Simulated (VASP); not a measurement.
Write the native input for VASP 6.6.1 that does the following.

- Task: single point
- Functional: PBEsol
- Potentials or basis: VASP PAW PBE potentials, release 64 (O, H, C)
- Cutoff: 520 eV
- k mesh: 1 × 1 × 1
- Occupations: fermi-dirac, width 0.02 eV
- Spin: no spin polarisation
- Dipole correction: no
- Further INCAR settings: ALGO = Normal; EDIFF = 1e-06; NBANDS = 38

The structure of H12CO5 lies in POSCAR:

```
H12CO5
1.0
    5.7184790000      0.0000000000      0.0000000000
    0.0000000000      5.7184790000      0.0000000000
    0.0000000000      0.0000000000      5.7184790000
O H C
5 12 1
Direct
    0.5174802600      1.1095957509      0.3245268541
    0.5247199474      0.7334642656      0.0651222117
    0.2581980278      0.4607169144      0.2739889401
    0.8807411901      0.4378611865      0.0402904339
    0.9945301889      0.5618102296      0.6022230737
    0.6583393941      1.1989901511      0.2895525191
    0.5235133328      0.9738953313      0.2099509328
    0.4443839000      0.7958235048     -0.0773807161
    0.4148480741      0.6107393242      0.1553385087
    0.3357711028      0.3038570221      0.2784656549
    0.1011982382      0.4353605216      0.1802227480
    0.7540641489      0.5551825931      0.0751423587
    0.9449365819      0.4808621313     -0.1139114090
    0.6579197021      0.6612772382      0.5227613846
    1.1360363481      0.5172004654      0.4871400245
    0.8336132737      0.9016033809      0.6410445855
    0.8961124103      0.8221591790      0.3564409347
    0.8377052709      0.7403367224      0.5271331765
```

The input as run:

INCAR

```
SYSTEM = H12CO5
ALGO = Normal
EDIFF = 1E-6
ENCUT = 520
GGA = PS
GGA_COMPAT = .FALSE.
ISIF = 2
ISMEAR = -1
LASPH = .TRUE.
LCHARG = .TRUE.
LELF = .TRUE.
LREAL = .FALSE.
LVHAR = .TRUE.
LWAVE = .FALSE.
NBANDS = 38
NELM = 120
PREC = Accurate
SIGMA = 0.02
```

KPOINTS

```
k-points
0
G
  1 1 1
  0 0 0
```

Potentials or basis: VASP PAW PBE potentials, release 64 (O, H, C).

The run is started by

```bash
$ cat potpaw_PBE.64/O/POTCAR potpaw_PBE.64/H/POTCAR potpaw_PBE.64/C/POTCAR > POTCAR
$ mpirun -np 1 vasp_gam > vasp.out
```

Results of the run:

The pressure is -0.7 GPa. The largest force is 1.536 eV/Å.

Caveat: the k points lie up to 1.10 Å⁻¹ apart, too coarse for converged energies, forces and pressures; the atoms stand as in a frame of molecular dynamics; the PAW data sets were made with another functional, which shifts forces and pressure a little.

It took 30 s on 1 thread of Intel Xeon 8481C, on a shared host, peak memory 0.3 GiB.
